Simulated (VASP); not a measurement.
# Cl (P6_3/mmc) in VASP: a series of runs, part 2 of 2

VASP 6.6.1.

## (4) Electric field gradients, PBE

This run uses another cell than the first one, of 22.86 Å³/atom.

INCAR

```
SYSTEM = Cl
ALGO = Normal ; EDIFF = 1E-8
ENCUT = 520 ; GGA = PE
ISIF = 2 ; ISMEAR = -1
LASPH = .TRUE. ; LCHARG = .FALSE.
LEFG = .TRUE. ; LREAL = .FALSE.
LWAVE = .FALSE. ; NBANDS = 14
NELM = 80 ; PREC = Accurate
SIGMA = 0.03
```

KPOINTS

```
k-points
0
G
  19 19 10
  0 0 0
```

POSCAR

```
Cl
1.0
    3.6681474708      0.0000000000      0.0000000000
   -1.8340737354      3.1767088945      0.0000000000
    0.0000000000      0.0000000000      3.9242178968
Cl
2
Direct
    0.3333333333      0.6666666667      0.2500000000
    0.6666666667      0.3333333333      0.7500000000
```

Potentials or basis: VASP PAW PBE potentials, release 64 (Cl).

Launch:

```console
$ cat potpaw_PBE.64/Cl/POTCAR > POTCAR
$ mpirun -np 1 vasp_std > vasp.out
```

OUTCAR:

```text
SYSTEM = Cl
   EDIFF = 1E-8
   ENCUT = 520
   GGA = PE
   ISIF = 2
   ISMEAR = -1
   LASPH = .TRUE.
   LREAL = .FALSE.
   NELM = 80
   PREC = Accurate

 ion  position               nearest neighbor table
   1  0.333  0.667  0.250-
   2  0.667  0.333  0.750-

  LATTYP: Found a hexagonal cell.
 ALAT       =     3.6681474708
 C/A-ratio  =     1.0698091961

  Lattice vectors:

 A1 = (   3.6681474708,   0.0000000000,   0.0000000000)
[... 621 lines left out ...]

  FREE ENERGIE OF THE ION-ELECTRON SYSTEM (eV)
  ---------------------------------------------------
  free  energy   TOTEN  =        -2.1934292157 eV

  energy  without entropy=       -2.1838796282  energy(sigma->0) =       -2.18865442

 Electric field gradients (V/A^2)
---------------------------------------------------------------------
 ion       V_xx      V_yy      V_zz      V_xy      V_xz      V_yz
---------------------------------------------------------------------
   1     -69.580   -69.580   139.160    -0.000     0.000    -0.000
   2     -69.580   -69.580   139.160    -0.000    -0.000     0.000
---------------------------------------------------------------------

 Electric field gradients after diagonalization (V/A^2)
 (convention: |V_zz| > |V_xx| > |V_yy|)
----------------------------------------------------------------------
 ion       V_xx      V_yy      V_zz     asymmetry (V_yy - V_xx)/ V_zz
----------------------------------------------------------------------
   1     -69.581   -69.580   139.160       0.000
   2     -69.581   -69.580   139.160       0.000
----------------------------------------------------------------------

           NMR quadrupolar parameters

 Cq : quadrupolar parameter    Cq=e*Q*V_zz/h
 eta: asymmetry parameters     (V_yy - V_xx)/ V_zz
 Q  : nuclear electric quadrupole moment in mb (millibarn)
----------------------------------------------------------------------
 ion       Cq(MHz)       eta       Q (mb)
----------------------------------------------------------------------
   1       0.336       0.000       1.000
   2       0.336       0.000       1.000
----------------------------------------------------------------------
```

stdout:

```text
POSCAR found type information on POSCAR Cl
 POSCAR found :  1 types and       2 ions
 scaLAPACK will be used
 LDA part: xc-table for (Slater+PW92), standard interpolation
 POSCAR, INCAR and KPOINTS ok, starting setup
 FFT: planning ... GRIDC
 FFT: planning ... GRID_SOFT
 FFT: planning ... GRID
 WAVECAR not read
 entering main loop
ion   1

ion   2
```

Wall time 99 s (1 thread of Intel Xeon Platinum 8488C (Sapphire Rapids), shared host); peak memory 0.23 GiB.

Results:

```yaml
Free_energy: -2.1934 eV
Pressure: -0.1 GPa
Band_gap_on_the_k_mesh: zero (bands 7 and 8 overlap by 1.90 eV)
Largest_electric_field_gradient_by_atom: Cl +139.2 V/Å²
```

Levels at points of the mesh, in eV from the Fermi level:
```
           k point  band 5  band 6  band 7  band 8  band 9  band 10
(0.00, 0.00, 0.00)   -2.11   -0.23   -0.23    0.78    7.61     8.39
(0.00, 0.00, 0.50)   -1.17   -1.17   -1.17   -1.17   10.40    10.40
```

Electric field gradients, principal values (V/Å²):
```tsv
atom	least	middle	greatest (by size)
1 Cl	-69.580	-69.581	139.160
2 Cl	-69.580	-69.581	139.160
```

Caveat: without QUAD_EFG the Cq values of the log hold for a quadrupole moment of 1 mb, not for the nuclei.

## (5) Electric field gradients, PBE (23.32 Å³/atom)

This run uses another cell than the first one, of 23.32 Å³/atom.

INCAR

```
SYSTEM = Cl
PREC = Accurate
ENCUT = 520
EDIFF = 1E-8
ISMEAR = -1
SIGMA = 0.03
LREAL = .False.
LASPH = .True.
NELM = 80
ALGO = Normal
ISIF = 2
LWAVE = .False.
LCHARG = .False.
GGA = PE
LEFG = .True.
NBANDS = 14
```

KPOINTS

```
Automatic mesh
0
Gamma
  19 19 10
  0 0 0
```

POSCAR

```
Cl
1.0
    3.6924405461      0.0000000000      0.0000000000
   -1.8462202730      3.1977473149      0.0000000000
    0.0000000000      0.0000000000      3.9502068522
Cl
2
Direct
    0.3333333333      0.6666666667      0.2500000000
    0.6666666667      0.3333333333      0.7500000000
```

Potentials or basis: VASP PAW PBE potentials, release 64 (Cl).

Launch:

```console
$ cat potpaw_PBE.64/Cl/POTCAR > POTCAR
$ mpirun -np 1 vasp_std > vasp.out
```

OUTCAR:

```text
SYSTEM = Cl
   PREC = Accurate
   ENCUT = 520
   EDIFF = 1E-8
   ISMEAR = -1
   LREAL = .False.
   LASPH = .True.
   NELM = 80
   ISIF = 2
   GGA = PE

 ion  position               nearest neighbor table
   1  0.333  0.667  0.250-
   2  0.667  0.333  0.750-

  LATTYP: Found a hexagonal cell.
 ALAT       =     3.6924405461
 C/A-ratio  =     1.0698091961

  Lattice vectors:

 A1 = (   3.6924405461,   0.0000000000,   0.0000000000)
 A2 = (  -1.8462202730,   3.1977473149,   0.0000000000)
 A3 = (   0.0000000000,   0.0000000000,   3.9502068522)

Analysis of symmetry for initial positions (statically):
=====================================================================
 Subroutine PRICEL returns:
 Original cell was already a primitive cell.

 Routine SETGRP: Setting up the symmetry group for a
[... 599 lines left out ...]
  energy-cutoff  :      520.00
  volume of cell :       46.64
      direct lattice vectors                 reciprocal lattice vectors
     3.692440546  0.000000000  0.000000000     0.270823589  0.156360072  0.000000000
    -1.846220273  3.197747315  0.000000000     0.000000000  0.312720144  0.000000000
     0.000000000  0.000000000  3.950206852     0.000000000  0.000000000  0.253151300

 POSITION                                       TOTAL-FORCE (eV/Angst)
 -----------------------------------------------------------------------------------
     -0.00000      2.13183      0.98755         0.000000     -0.000000      0.000000
      1.84622      1.06592      2.96266        -0.000000      0.000000      0.000000
 -----------------------------------------------------------------------------------
    total drift:                               -0.000000      0.000000     -0.000000

  FREE ENERGIE OF THE ION-ELECTRON SYSTEM (eV)
  ---------------------------------------------------
  free  energy   TOTEN  =        -2.1914696919 eV

  energy  without entropy=       -2.1815540530  energy(sigma->0) =       -2.18651187

 Electric field gradients (V/A^2)
---------------------------------------------------------------------
 ion       V_xx      V_yy      V_zz      V_xy      V_xz      V_yz
---------------------------------------------------------------------
   1     -69.155   -69.155   138.310    -0.001     0.000    -0.000
   2     -69.155   -69.155   138.310    -0.001    -0.000     0.000
---------------------------------------------------------------------

 Electric field gradients after diagonalization (V/A^2)
 (convention: |V_zz| > |V_xx| > |V_yy|)
----------------------------------------------------------------------
 ion       V_xx      V_yy      V_zz     asymmetry (V_yy - V_xx)/ V_zz
----------------------------------------------------------------------
   1     -69.156   -69.155   138.310       0.000
   2     -69.156   -69.155   138.310       0.000
----------------------------------------------------------------------

           NMR quadrupolar parameters

 Cq : quadrupolar parameter    Cq=e*Q*V_zz/h
 eta: asymmetry parameters     (V_yy - V_xx)/ V_zz
 Q  : nuclear electric quadrupole moment in mb (millibarn)
----------------------------------------------------------------------
 ion       Cq(MHz)       eta       Q (mb)
----------------------------------------------------------------------
   1       0.334       0.000       1.000
   2       0.334       0.000       1.000
----------------------------------------------------------------------
```

OSZICAR:

```text
N       E                     dE             d eps       ncg     rms          rms(c)
DAV:   1     0.772846544973E+02    0.77285E+02   -0.63682E+03  6720   0.869E+02
DAV:   2     0.178712296060E+01   -0.75498E+02   -0.72290E+02  9812   0.166E+02
DAV:   3    -0.217174855231E+01   -0.39589E+01   -0.39036E+01  9042   0.410E+01
DAV:   4    -0.221100844648E+01   -0.39260E-01   -0.39241E-01  8052   0.501E+00
DAV:   5    -0.221165477215E+01   -0.64633E-03   -0.64630E-03  9174   0.640E-01    0.580E+00
DAV:   6    -0.219352662247E+01    0.18128E-01   -0.20629E-02  8370   0.718E-01    0.354E+00
DAV:   7    -0.219198469923E+01    0.15419E-02   -0.21536E-02  8870   0.772E-01    0.371E-01
DAV:   8    -0.219145496619E+01    0.52973E-03   -0.20589E-03  7974   0.244E-01    0.280E-02
DAV:   9    -0.219146691555E+01   -0.11949E-04   -0.46360E-05  9132   0.454E-02    0.106E-02
DAV:  10    -0.219146924297E+01   -0.23274E-05   -0.30625E-06  8046   0.118E-02    0.372E-03
DAV:  11    -0.219146960309E+01   -0.36012E-06   -0.72537E-07  8634   0.567E-03    0.811E-04
DAV:  12    -0.219146971736E+01   -0.11427E-06   -0.35138E-08  8598   0.132E-03    0.505E-04
DAV:  13    -0.219146969844E+01    0.18917E-07   -0.27899E-09  6702   0.319E-04    0.965E-05
DAV:  14    -0.219146969189E+01    0.65554E-08   -0.50541E-10  5082   0.171E-04
   1 F= -.21914697E+01 E0= -.21865119E+01  d E =-.991564E-02
```

stdout:

```text
POSCAR found type information on POSCAR Cl
 POSCAR found :  1 types and       2 ions
 scaLAPACK will be used
 LDA part: xc-table for (Slater+PW92), standard interpolation
 POSCAR, INCAR and KPOINTS ok, starting setup
 FFT: planning ... GRIDC
 FFT: planning ... GRID_SOFT
 FFT: planning ... GRID
 WAVECAR not read
 entering main loop
ion   1

ion   2
```

Wall time 96 s (1 thread of Intel Xeon Platinum 8488C (Sapphire Rapids), shared host); peak memory 0.23 GiB.

Results:

| Item | Value |
| --- | --- |
| Free energy | -2.1915 eV |
| Pressure | -0.7 GPa |
| Band gap on the k mesh | zero (bands 7 and 8 overlap by 1.83 eV) |
| Largest electric field gradient by atom | Cl +138.3 V/Å² |

Stress tensor (GPa, compression positive):
```
-0.58  0.00  0.00
 0.00 -0.58  0.00
 0.00  0.00 -0.95
```

Electric field gradients, principal values (V/Å²):
```tsv
atom	least	middle	greatest (by size)
1 Cl	-69.155	-69.156	138.310
2 Cl	-69.155	-69.156	138.310
```

Caveat: without QUAD_EFG the Cq values of the log hold for a quadrupole moment of 1 mb, not for the nuclei.

## (6) The runs side by side

| cell | gap on the mesh (eV) | pressure (GPa) |
| --- | --- | --- |
| a = 3.644, b = 3.644, c = 3.898 Å, angles 90.0, 90.0, 120.0°, 2 atoms | none | 0.6 |
| a = 3.668, b = 3.668, c = 3.924 Å, angles 90.0, 90.0, 120.0°, 2 atoms | none | -0.1 |
| a = 3.692, b = 3.692, c = 3.950 Å, angles 90.0, 90.0, 120.0°, 2 atoms | none | -0.7 |

Alike in all rows: task electric field gradients; level PBE; potentials or basis VASP PAW PBE potentials, release 64 (Cl); no spin polarisation; k mesh 19 × 19 × 10; cutoff (eV) 520; smearing fermi-dirac 0.03 eV.

Total energies depend on the potentials used, so only differences within one code and one set of settings carry meaning.
